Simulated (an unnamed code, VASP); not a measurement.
## One calculation of MgAu, two programs

```xyz
2
Lattice="2.9508 0.0000 0.0000 -1.4754 2.5555 0.0000 0.0000 0.0000 9.6374" Properties=species:S:1:pos:R:3 pbc="T T T"
Mg    0.0000    0.0000    0.0000
Au    0.0000    0.0000    4.8187
```

Alike in both runs: task relaxation of cell and atoms; functional PBE; k mesh 24 × 24 × 6; occupations gaussian, width 0.1 eV; no spin polarisation.

|  | VASP | unnamed code |
| --- | --- | --- |
| version | VASP 6.6.1 | unnamed code |
| potentials or method | VASP PAW PBE potentials, release 64 (Mg, Au) | scalar-relativistic, plane waves, PAW |
| plane-wave cutoff (eV) | 600 | 420 |
| valence electrons in the cell | 13 | 29 |

|  | VASP | unnamed code | unnamed code less VASP |
| --- | --- | --- | --- |
| gap on the k mesh at the Fermi level, each at its own relaxed structure (eV) | none | none | - |
| relaxed volume (Å³/atom) | 20.69 | 20.72 | +0.028 |
| relaxed length of the cell vector where the two differ most in proportion (Å) | 5.517 | 5.521 | +0.0040 |

A gap of «none» marks a metal or a gap that the smearing closes. VASP's potentials hold 13 valence electrons a cell and the unnamed code's 29, so a difference there can come from the potentials and not from the codes.

Spin-orbit coupling is off throughout. Noted on VASP's run: the volume moved by over 15 %.

Time and hardware:

- unnamed code: 250 s of wall time on 1 thread of an Arm Neoverse V1, started by `dft run input.yaml --threads 1 --pin off --max-ram 2048MiB --backend cpu --events-out ev --progress --plain --runs-dir out`.

Each time is that of a single run on a host shared with other jobs, which can slow it. The unnamed code's time covers its whole relaxation, of 13 steps. The unnamed code was a development build. These times show the scale of the cost.
